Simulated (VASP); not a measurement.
Runs of VASP 6.6.1 on HfB. The structure is that of space group Fm-3m (No. 225), or close to it. The cells are those of the table. 

```csv
level,cell,k mesh,cutoff (eV),smearing,grid for exact exchange (PRECFOCK),share of exact exchange,screening parameter,gap on the mesh (eV),pressure (GPa)
HSE06,"a = 3.267 Å, angles 60.0°, 2 atoms",6 × 6 × 6,520,fermi-dirac 0.05 eV,Normal,0.25,0.2079 1/Å,none,(a)
PBE,"a = 3.267 Å, angles 60.0°, 2 atoms",10 × 10 × 10,500,gaussian 0.024 eV,-,-,-,none,30.2
HSE06,"a = 3.310 Å, angles 60.0°, 2 atoms",6 × 6 × 6,520,fermi-dirac 0.05 eV,Normal,0.25,0.2079 1/Å,none,18.0
r2SCAN,"a = 3.245 Å, angles 60.0°, 2 atoms",10 × 10 × 10,550,fermi-dirac 0.05 eV,-,-,-,none,35.5
PBEsol,"a = 3.267, b = 3.267, c = 3.300 Å, angles 59.7, 59.7, 59.3°, 2 atoms",10 × 10 × 10,500,fermi-dirac 0.05 eV,-,-,-,none,24.4
PBEsol,"a = 3.267, b = 3.267, c = 3.234 Å, angles 60.3, 60.3, 60.7°, 2 atoms",10 × 10 × 10,500,fermi-dirac 0.05 eV,-,-,-,none,24.4
r2SCAN,"a = 3.288 Å, angles 60.0°, 2 atoms",10 × 10 × 10,550,fermi-dirac 0.05 eV,-,-,-,none,24.2
PBE,"a = 3.267 Å, angles 60.0°, 2 atoms",10 × 10 × 10,500,gaussian 0.014 eV,-,-,-,none,30.2
```

Alike in all rows: task single point; potentials or basis VASP PAW PBE potentials, release 64 (Hf_pv, B); no spin polarisation.

Q: Estimate the missing entries.

A: (a) 28.2.

Caveats: some runs use coarse meshes; spin-orbit coupling is left out, which moves the levels of the heavy elements; an odd number of electrons without spin polarisation forces a metal; a magnetic or distorted state may lie lower; the PAW data sets were made with another functional, which shifts forces and pressure a little (at least some runs); the cell stands under pressure (at least some runs).

A k mesh can miss the band edges, and the runs leave out spin-orbit coupling on Hf.

A gap of «none» marks levels without a gap at the run's occupations.

Wall-clock times with 2 atoms in the input: PBE single point (2 runs), 9.2 to 9.6 s each; PBEsol single point (2 runs), 12 to 52 s each; r2SCAN single point (2 runs), 62 to 97 s each; HSE06 single point (2 runs), 8.5 to 9.3 min each. They ran on one MPI rank of various AMD EPYC and Intel Xeon processors. Launch command: `mpirun -np 1 vasp_std > vasp.out`. Each time covers all that its run computed. The hosts were shared with other jobs.
